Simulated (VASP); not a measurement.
W: single point with PBEsol

The system is W.

```xyz
8
Lattice="5.0320 0.0000 0.0000 0.0000 5.0320 0.0000 0.0000 0.0000 5.2333" Properties=species:S:1:pos:R:3 pbc="T T T"
W     0.0000    0.0000    0.0000
W     2.5160    2.5160    2.6167
W     0.0000    2.5160    1.3083
W     0.0000    2.5160    3.9250
W     1.2580    0.0000    2.6167
W     3.7740    0.0000    2.6167
W     2.5160    3.7740    0.0000
W     2.5160    1.2580    0.0000
```

This cell differs from its parent crystal: strain +0.000 along x and y, +0.040 along z.

- Program: VASP 6.6.1
- Task: single point
- Functional: PBEsol
- Potentials or basis: VASP PAW PBE potentials, release 64 (W_sv)
- Cutoff: 520 eV
- k mesh: 8 × 8 × 8
- Occupations: gaussian, width 0.15 eV
- Spin: no spin polarisation
- Dipole correction: no
- Further INCAR settings: ALGO = Fast; EDIFF = 1e-07; NBANDS = 66

| Item | Value |
| --- | --- |
| Pressure | -10.4 GPa |
| Largest force | 0.021 eV/Å |
| Band gap on the k mesh | zero (bands 56 and 57 overlap by 0.89 eV) |

Forces in eV/Å, atoms in the order of the input:
```
W    0.000  0.000  0.000
W    0.000  0.000  0.000
W    0.000  0.000  0.000
W    0.000  0.000  0.000
W   -0.021  0.000  0.000
W    0.021  0.000  0.000
W    0.000 -0.021  0.000
W    0.000  0.021  0.000
```

Stress tensor (GPa, compression positive):
```
 -5.01   0.00   0.00
  0.00  -5.01   0.00
  0.00   0.00 -21.13
```

Levels at points of the mesh, in eV from the Fermi level:
| k point | band 53 | band 54 | band 55 | band 56 | band 57 | band 58 | band 59 | band 60 |
| --- | --- | --- | --- | --- | --- | --- | --- | --- |
| (0.00, 0.00, 0.00) | -1.42 | -1.33 | -0.48 | -0.48 | -0.46 | 1.54 | 1.54 | 1.54 |
| (0.50, 0.00, 0.00) | -1.04 | -0.95 | -0.88 | -0.79 | 0.47 | 0.50 | 0.62 | 0.80 |
| (0.50, 0.50, 0.00) | -1.18 | -0.86 | -0.86 | 0.10 | 0.10 | 0.22 | 0.43 | 0.84 |
| (0.00, 0.00, 0.50) | -1.09 | -1.09 | -0.86 | -0.86 | 0.66 | 0.66 | 0.91 | 0.91 |
| (0.50, 0.00, 0.50) | -1.18 | -0.95 | -0.84 | 0.32 | 0.33 | 0.41 | 0.60 | 0.90 |
| (0.50, 0.50, 0.50) | -1.32 | -1.32 | -1.26 | -1.26 | 1.26 | 1.26 | 1.27 | 1.27 |

Run time: 24 min on 1 thread of AMD EPYC 7R43 64-Core Processor (Zen 3) (shared host), peak memory 0.5 GiB.

Caveat: the cell differs from its parent crystal (strain +0.000 along x and y, +0.040 along z); the stress differs along the axes, from -21 to -5 GPa; the PAW data sets were made with another functional, which shifts forces and pressure a little; spin-orbit coupling is left out, which moves the levels of the heavy elements.
